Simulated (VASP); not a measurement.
# Ti3Al5 (Amm2) in VASP: notebook

Ti3Al5 is run at these levels: PBEsol; tasks: single point.

Everything below comes from runs of VASP 6.6.1. Logs are shortened: lines on timing, memory, paths and dates and some standing lists are left out, and cuts for length are marked.

## (1) The cell of the first run

The structure is orthorhombic, space group Amm2 (No. 38). The conventional cell has a = 8.297 Å, b = 5.492 Å, c = 5.492 Å, α = 90.00°, β = 90.00°, γ = 90.00°. Within 3.4 Å of Ti (site symmetry mm2) lie 4 Ti at 2.59 to 2.90 Å and 8 Al at 2.73 to 2.93 Å. Ti (site symmetry mm2) has 12 Al at 2.34 to 3.15 Å within 3.2 Å. Within 3.4 Å of Ti (site symmetry mm2) lie 4 Ti at 2.59 to 2.90 Å and 8 Al at 2.70 to 2.96 Å. Within 3.2 Å of Al (site symmetry 1) lie 6 Al at 2.43 to 3.06 Å and 6 Ti at 2.70 to 2.96 Å. Al (site symmetry mm2) has 4 Ti at 2.34 to 3.15 Å and 8 Al at 2.82 to 2.93 Å within 3.2 Å.

## (2) Single point, PBEsol (atoms displaced along a vibrational mode)

File INCAR:

```
PREC = Accurate
ENCUT = 500
EDIFF = 1E-6
ISMEAR = 0
SIGMA = 0.15
LREAL = F
LASPH = T
NELM = 120
ALGO = Normal
ISIF = 2
LWAVE = F
LCHARG = F
GGA = PS
NBANDS = 36
GGA_COMPAT = F
```

File KPOINTS:

```
regular mesh
0
Gamma
  10 10 6
```

File POSCAR:

```
Ti3Al5
1.0
    3.8832951200      0.0000000000      0.0000000000
    0.0000000000      3.8832951200      0.0000000000
    0.0000000000      0.0000000000      8.2968849545
Ti Al
3 5
Direct
   -0.0112313123     -0.0112313123      0.5000000000
    0.4738169876      0.4738169876      0.0000000000
    0.5170277023      0.5170277023      0.5000000000
   -0.0316622553      0.5258466203      0.2523516174
   -0.0316622553      0.5258466203      0.7476483826
    0.5258466203     -0.0316622553      0.2523516174
    0.5258466203     -0.0316622553      0.7476483826
    0.0477984609      0.0477984609      0.0000000000
```

Potentials or basis: VASP PAW PBE potentials, release 64 (Ti_sv, Al).

The run is started by

```sh
$ cat potpaw_PBE.64/Ti_sv/POTCAR potpaw_PBE.64/Al/POTCAR > POTCAR
$ mpirun -np 1 vasp_std > vasp.out
```

OUTCAR:

```text
PREC = Accurate
   ENCUT = 500
   EDIFF = 1E-6
   ISMEAR = 0
   LREAL = F
   LASPH = T
   NELM = 120
   ISIF = 2
   GGA = PS

 ion  position               nearest neighbor table
   1  0.989  0.989  0.500-   3 2.59   4 2.73   5 2.73   6 2.73   7 2.73   3 2.75   3 2.75   3 2.90
                             6 2.93   4 2.93   5 2.93   7 2.93
   2  0.474  0.474  0.000-   8 2.34   8 2.78   8 2.78   5 2.85   6 2.85   7 2.85   4 2.85   6 2.88
                             7 2.88   4 2.88   5 2.88
   3  0.517  0.517  0.500-   1 2.59   4 2.70   5 2.70   6 2.70   7 2.70   1 2.75   1 2.75   1 2.90
                             6 2.96   4 2.96   5 2.96   7 2.96
   4  0.968  0.526  0.252-   6 2.43   3 2.70   1 2.73   6 2.76   6 2.76   8 2.82   2 2.85   2 2.88
                             1 2.93   8 2.93   3 2.96   6 3.06
   5  0.968  0.526  0.748-   7 2.43   3 2.70   1 2.73   7 2.76   7 2.76   8 2.82   2 2.85   2 2.88
                             1 2.93   8 2.93   3 2.96   7 3.06
   6  0.526  0.968  0.252-   4 2.43   3 2.70   1 2.73   4 2.76   4 2.76   8 2.82   2 2.85   2 2.88
                             1 2.93   8 2.93   3 2.96   4 3.06
   7  0.526  0.968  0.748-   5 2.43   3 2.70   1 2.73   5 2.76   5 2.76   8 2.82   2 2.85   2 2.88
                             1 2.93   8 2.93   3 2.96   5 3.06
   8  0.048  0.048  0.000-   2 2.34   2 2.78   2 2.78   6 2.82   7 2.82   4 2.82   5 2.82   5 2.93
                             4 2.93   6 2.93   7 2.93

  LATTYP: Found a simple tetragonal cell.
 ALAT       =     3.8832951200
 C/A-ratio  =     2.1365579226

  Lattice vectors:

 A1 = (   3.8832951200,   0.0000000000,   0.0000000000)
 A2 = (   0.0000000000,   3.8832951200,   0.0000000000)
 A3 = (   0.0000000000,   0.0000000000,   8.2968849545)

Analysis of symmetry for initial positions (statically):
=====================================================================
 Subroutine PRICEL returns:
 Original cell was already a primitive cell.

 Routine SETGRP: Setting up the symmetry group for a
 simple tetragonal supercell.

 Subroutine GETGRP returns: Found  4 space group operations
 (whereof  4 operations were pure point group operations)
 out of a pool of 16 trial point group operations.

The static configuration has the point symmetry C_2v.

Analysis of symmetry for dynamics (positions and initial velocities):
=====================================================================
 Subroutine PRICEL returns:
 Original cell was already a primitive cell.

 Routine SETGRP: Setting up the symmetry group for a
 simple tetragonal supercell.

 Subroutine GETGRP returns: Found  4 space group operations
 (whereof  4 operations were pure point group operations)
 out of a pool of 16 trial point group operations.

The dynamic configuration has the point symmetry C_2v.

 Subroutine INISYM returns: Found  4 space group operations
 (whereof  4 operations are pure point group operations),
 and found     1 'primitive' translations

----------------------------------------------------------------------------------------

                                     Primitive cell

  volume of cell :     125.1169

  direct lattice vectors                    reciprocal lattice vectors
     3.883295120  0.000000000  0.000000000     0.257513264  0.000000000  0.000000000
     0.000000000  3.883295120  0.000000000     0.000000000  0.257513264  0.000000000
     0.000000000  0.000000000  8.296884954     0.000000000  0.000000000  0.120527162

  length of vectors
     3.883295120  3.883295120  8.296884954     0.257513264  0.257513264  0.120527162

  position of ions in fractional coordinates (direct lattice)
     0.988768688  0.988768688  0.500000000
     0.473816988  0.473816988  0.000000000
     0.517027702  0.517027702  0.500000000
     0.968337745  0.525846620  0.252351617
     0.968337745  0.525846620  0.747648383
     0.525846620  0.968337745  0.252351617
     0.525846620  0.968337745  0.747648383
     0.047798461  0.047798461  0.000000000

  ion indices of the primitive-cell ions
   primitive index   ion index
                 1           1
                 2           2
                 3           3
                 4           4
                 5           5
                 6           6
                 7           7
                 8           8

----------------------------------------------------------------------------------------

 KPOINTS: regular mesh

Automatic generation of k-mesh.
 Grid dimensions read from file:
 generate k-points for:   10   10    6

 Generating k-lattice:

  Cartesian coordinates                     Fractional coordinates (reciprocal lattice)
     0.025751326  0.000000000  0.000000000     0.100000000  0.000000000  0.000000000
     0.000000000  0.025751326  0.000000000     0.000000000  0.100000000  0.000000000
     0.000000000  0.000000000  0.020087860     0.000000000  0.000000000  0.166666667

  Length of vectors
     0.025751326  0.025751326  0.020087860

  Shift w.r.t. Gamma in fractional coordinates (k-lattice)
     0.000000000  0.000000000  0.000000000

 Subroutine IBZKPT returns following result:
 ===========================================

 Found    124 irreducible k-points:

 Following reciprocal coordinates:
            Coordinates               Weight
  0.000000  0.000000  0.000000      1.000000
  0.100000  0.000000  0.000000      4.000000
  0.200000  0.000000  0.000000      4.000000
  0.300000  0.000000  0.000000      4.000000
  0.400000  0.000000  0.000000      4.000000
  0.500000  0.000000  0.000000      2.000000
[... 16 lines left out ...]
  0.300000  0.300000  0.000000      2.000000
 -0.300000  0.300000  0.000000      2.000000
 [... further k-points ...]
   k-points           NKPTS =    124   k-points in BZ     NKDIM =    124   number of bands    NBANDS=     36
   number of dos      NEDOS =    301   number of ions     NIONS =      8
   total plane-waves  NPLWV =  50176
   dimension x,y,z NGX =    28 NGY =   28 NGZ =   64
   dimension x,y,z NGXF=    56 NGYF=   56 NGZF=  128
   ions per type =               3   5
   NGX,Y,Z   is equivalent  to a cutoff of  11.99, 11.99, 12.82 a.u.
   NGXF,Y,Z  is equivalent  to a cutoff of  23.97, 23.97, 25.65 a.u.
 SYSTEM =  unknown system
   PREC   = accura    normal or accurate (medium, high low for compatibility)
   ISTART =      0    job   : 0-new  1-cont  2-samecut
   ICHARG =      2    charge: 1-file 2-atom 10-const
   ISPIN  =      1    spin polarized calculation?
   LNONCOLLINEAR =      F non collinear calculations
   LSORBIT =      F    spin-orbit coupling
   LASPH  =      T    aspherical Exc in radial PAW
   ENCUT  =  500.0 eV  36.75 Ry    6.06 a.u.   7.08  7.08 15.13*2*pi/ulx,y,z
   NELM   =    120;   NELMIN=  2; NELMDL= -5     # of ELM steps
   EDIFF  = 0.1E-05   stopping-criterion for ELM
   LREAL  =      F    real-space projection
   EDIFFG = 0.1E-04   stopping-criterion for IOM
   NSW    =      0    number of steps for IOM
   IBRION =     -1    ionic relax: 0-MD 1-quasi-New 2-CG
   NFREE  =      0    steps in history (QN), initial steepest desc. (CG)
   ISIF   =      2    stress and relaxation
   ISYM   =      2    0-nonsym 1-usesym 2-fastsym
   POTIM  = 0.5000    time-step for ionic-motion
   TEBEG  =    0.0;   TEEND  =   0.0 temperature during run
   PSTRESS=    0.0 pullay stress
   NELECT =      51.0000    total number of electrons
   NUPDOWN=      -1.0000    fix difference up-down
   EMIN   =  10.00;   EMAX   =-10.00  energy-range for DOS
   EFERMI =   0.00;   METHOD = LEGACY
   ISMEAR =     0;   SIGMA  =   0.15  broadening in eV -4-tet -1-fermi 0-gaus
   EFERMI_NEDOS =   21; number of points for ismear=-14 and -15
   IALGO  =     38    algorithm
   IMIX   =      4    mixing-type and parameters
     AMIX     =   0.40;   BMIX     =  1.00
     AMIX_MAG =   1.60;   BMIX_MAG =  1.00
  volume/ion in A,a.u.               =      15.64       105.54
  Fermi-wavevector in a.u.,A,eV,Ry     =   1.213835  2.293815 20.046757  1.473395
  Thomas-Fermi vector in A             =   2.349274
   LORBIT       =      0    0 simple, 1 ext, 2 COOP (PROOUT), +10 PAW based schemes
   GGA     = PS    functional components
   LHFCALC =     F    Hartree Fock is set to
   AEXX    =    0.0000 exact exchange contribution
   IVDW    =     0    specifies the selected vdW correction
   LEPSILON=     F    determine dielectric tensor
   LRPA    =     F    only Hartree local field effects (RPA)
 non-spin polarized calculation
 Gauss-broadening in eV      SIGMA  =   0.15
  energy-cutoff  :      500.00
  volume of cell :      125.12
 maximum number of plane-waves:      3196
   NGX = 15   NGY = 15   NGZ = 31

 number of electron      51.0000006 magnetization

 Free energy of the ion-electron system (eV)
  ---------------------------------------------------
  ext. energy  EPLUGINS =         0.00000000
  ---------------------------------------------------
  free energy    TOTEN  =       -47.47308422 eV

  energy without entropy =      -47.41317532  energy(sigma->0) =      -47.44312977

 E-fermi :   8.5281     XC(G=0): -11.0665

 val. band max:        8.5262934610   @ k =  -0.2000   0.2000   0.5000
 cond. band min:       8.5314194155   @ k =   0.1000   0.0000   0.0000
 fundamental gap:      0.0051259546
 Fermi energy:         8.5280736103

 k-point     1 :       0.0000    0.0000    0.0000
  band No.  band energies     occupation
      1     -47.8506      2.00000
      2     -47.7968      2.00000
      3     -47.4610      2.00000
      4     -24.3237      2.00000
      5     -24.3043      2.00000
      6     -24.2735      2.00000
[... 28 lines left out ...]
     35      11.5591      0.00000
     36      12.2444      0.00000

 k-point     2 :       0.1000    0.0000    0.0000
  band No.  band energies     occupation
      1     -47.8505      2.00000
      2     -47.7948      2.00000
      3     -47.4629      2.00000
      4     -24.3220      2.00000
      5     -24.2956      2.00000
      6     -24.2747      2.00000
[... 28 lines left out ...]
     35      11.5298      0.00000
     36      12.1443      0.00000
[... 817 lines left out ...]
     35      11.1602      0.00000
     36      11.3259      0.00000

 k-point    24 :      -0.3000    0.3000    0.0000
  band No.  band energies     occupation
      1     -47.8492      2.00000
      2     -47.7758      2.00000
      3     -47.4803      2.00000
      4     -24.3599      2.00000
      5     -24.3059      2.00000
      6     -24.2875      2.00000
[... 28 lines left out ...]
     35      11.2059      0.00000
     36      11.3372      0.00000

 [... further k-points ...]

------------------------ aborting loop because EDIFF is reached ----------------------------------------

  FORCE on cell =-STRESS in cart. coord.  units (eV):
  Direction    XX          YY          ZZ          XY          YZ          ZX
  --------------------------------------------------------------------------------------
  -------------------------------------------------------------------------------------
  Total        4.3134018      4.3134018      0.4865741     -0.2018617      0.0000000      0.0000000
  in kB       55.2350347     55.2350347      6.2307991     -2.5849296      0.0000000      0.0000000
  external PRESSURE =      38.9002895 kB  Pullay stress =       0.0000000 kB

 VOLUME and BASIS-vectors are now :
 -----------------------------------------------------------------------------
  energy-cutoff  :      500.00
  volume of cell :      125.12
      direct lattice vectors                 reciprocal lattice vectors
     3.883295120  0.000000000  0.000000000     0.257513264  0.000000000  0.000000000
     0.000000000  3.883295120  0.000000000     0.000000000  0.257513264  0.000000000
     0.000000000  0.000000000  8.296884954     0.000000000  0.000000000  0.120527162

 POSITION                                       TOTAL-FORCE (eV/Angst)
 -----------------------------------------------------------------------------------
      3.83968      3.83968      4.14844         0.833847      0.833847      0.000000
      1.83997      1.83997      0.00000         2.266951      2.266951      0.000000
      2.00777      2.00777      4.14844        -1.219289     -1.219289      0.000000
      3.76034      2.04202      2.09373         1.470551     -1.266003     -0.179069
      3.76034      2.04202      6.20315         1.470551     -1.266003      0.179069
      2.04202      3.76034      2.09373        -1.266003      1.470551     -0.179069
      2.04202      3.76034      6.20315        -1.266003      1.470551      0.179069
      0.18562      0.18562      0.00000        -2.290604     -2.290604      0.000000
 -----------------------------------------------------------------------------------
    total drift:                               -0.000302     -0.000302      0.000001

  FREE ENERGIE OF THE ION-ELECTRON SYSTEM (eV)
  ---------------------------------------------------
  free  energy   TOTEN  =       -47.4730842200 eV

  energy  without entropy=      -47.4131753249  energy(sigma->0) =      -47.44312977
```

Run time: 7.8 min. Hardware: 1 thread of Oxide Virtual Turin-like, shared host; peak memory 0.46 GiB.

Results:

```yaml
Free_energy: -47.4731 eV
Pressure: 3.9 GPa
Largest_force: 3.239 eV/Å
Band_gap_on_the_k_mesh: zero (an odd number of electrons rules out a gap without spin polarisation)
```

Forces on the atoms (eV/Å):
```
Ti   0.834  0.834  0.000
Ti   2.267  2.267  0.000
Ti  -1.219 -1.219  0.000
Al   1.471 -1.266 -0.179
Al   1.471 -1.266  0.179
Al  -1.266  1.471 -0.179
Al  -1.266  1.471  0.179
Al  -2.291 -2.291  0.000
```

Levels at points of the mesh, in eV from the Fermi level:
| k point | band 23 | band 24 | band 25 | band 26 | band 27 | band 28 |
| --- | --- | --- | --- | --- | --- | --- |
| (0.00, 0.00, 0.00) | -0.72 | -0.69 | -0.22 | 0.03 | 0.23 | 0.49 |
| (0.50, 0.00, 0.00) | -0.46 | -0.42 | 0.11 | 0.13 | 0.56 | 0.90 |
| (0.50, 0.50, 0.00) | -1.88 | -1.54 | -1.46 | -0.82 | -0.13 | 0.85 |
| (0.00, 0.00, 0.50) | -0.80 | -0.35 | -0.14 | 0.27 | 0.30 | 0.82 |
| (0.50, 0.00, 0.50) | -0.40 | -0.24 | -0.10 | 0.33 | 0.55 | 0.59 |
| (0.50, 0.50, 0.50) | -1.13 | -1.02 | -1.01 | -0.74 | -0.47 | 1.31 |

Caveat: the cell differs from its parent crystal (atoms displaced along a vibrational mode); the cell stands under pressure; the PAW data sets were made with another functional, which shifts forces and pressure a little.

## (3) Single point, PBEsol (atoms displaced along a vibrational mode)

File INCAR:

```
SYSTEM = Ti3Al5
PREC = Accurate
ENCUT = 500
EDIFF = 1E-6
ISMEAR = 0
SIGMA = 0.15
LREAL = .False.
LASPH = .True.
NELM = 120
ALGO = Normal
ISIF = 2
LWAVE = .False.
LCHARG = .True.
GGA = PS
LELF = .True.
LVHAR = .True.
NBANDS = 36
GGA_COMPAT = .False.
```

File KPOINTS:

```
regular mesh
0
Gamma
  10 10 6
  0 0 0
```

File POSCAR:

```
Ti3Al5
1.0
    3.8832951200      0.0000000000      0.0000000000
    0.0000000000      3.8832951200      0.0000000000
    0.0000000000      0.0000000000      8.2968849545
Ti Al
3 5
Direct
   -0.0080223659     -0.0080223659      0.5000000000
    0.4812978483      0.4812978483      0.0000000000
    0.5121626445      0.5121626445      0.5000000000
   -0.0226158967      0.5184618717      0.2523516174
   -0.0226158967      0.5184618717      0.7476483826
    0.5184618717     -0.0226158967      0.2523516174
    0.5184618717     -0.0226158967      0.7476483826
    0.0341417578      0.0341417578      0.0000000000
```

Potentials or basis: VASP PAW PBE potentials, release 64 (Ti_sv, Al).

The run is started by

```sh
$ cat potpaw_PBE.64/Ti_sv/POTCAR potpaw_PBE.64/Al/POTCAR > POTCAR
$ mpirun -np 1 vasp_std > vasp.out
```

Wall time 9.4 min (1 thread of Oxide Virtual Turin-like, shared host); peak memory 0.46 GiB.

It converged, with:

```yaml
Free_energy: -48.1222 eV
Pressure: 2.0 GPa
Largest_force: 2.085 eV/Å
Band_gap_on_the_k_mesh: zero (an odd number of electrons rules out a gap without spin polarisation)
```

Forces in eV/Å, atoms in the order of the input:
```
Ti   0.575  0.575  0.000
Ti   1.447  1.447  0.000
Ti  -0.854 -0.854  0.000
Al   0.964 -0.811 -0.090
Al   0.964 -0.811  0.090
Al  -0.811  0.964 -0.090
Al  -0.811  0.964  0.090
Al  -1.475 -1.475  0.000
```

Stress tensor (GPa, compression positive):
```
 2.82 -0.15  0.00
-0.15  2.82  0.00
 0.00  0.00  0.27
```

Levels at points of the mesh, in eV from the Fermi level:
```tsv
k point	band 21	band 22	band 23	band 24	band 25	band 26	band 27	band 28	band 29	band 30
(0.00, 0.00, 0.00)	-1.49	-0.97	-0.80	-0.76	-0.20	0.10	0.21	0.58	0.94	1.93
(0.50, 0.00, 0.00)	-1.28	-0.67	-0.45	-0.43	0.10	0.17	0.53	0.85	1.03	1.32
(0.50, 0.50, 0.00)	-2.56	-1.92	-1.91	-1.52	-1.48	-0.82	-0.13	0.87	1.40	1.63
(0.00, 0.00, 0.50)	-1.30	-1.11	-0.81	-0.39	-0.12	0.33	0.37	0.74	0.94	1.85
(0.50, 0.00, 0.50)	-1.29	-0.37	-0.34	-0.17	-0.11	0.30	0.51	0.55	0.84	1.39
(0.50, 0.50, 0.50)	-2.43	-2.42	-1.10	-1.04	-1.04	-0.76	-0.48	1.32	1.35	1.63
```

Caveat: the cell differs from its parent crystal (atoms displaced along a vibrational mode); the PAW data sets were made with another functional, which shifts forces and pressure a little.
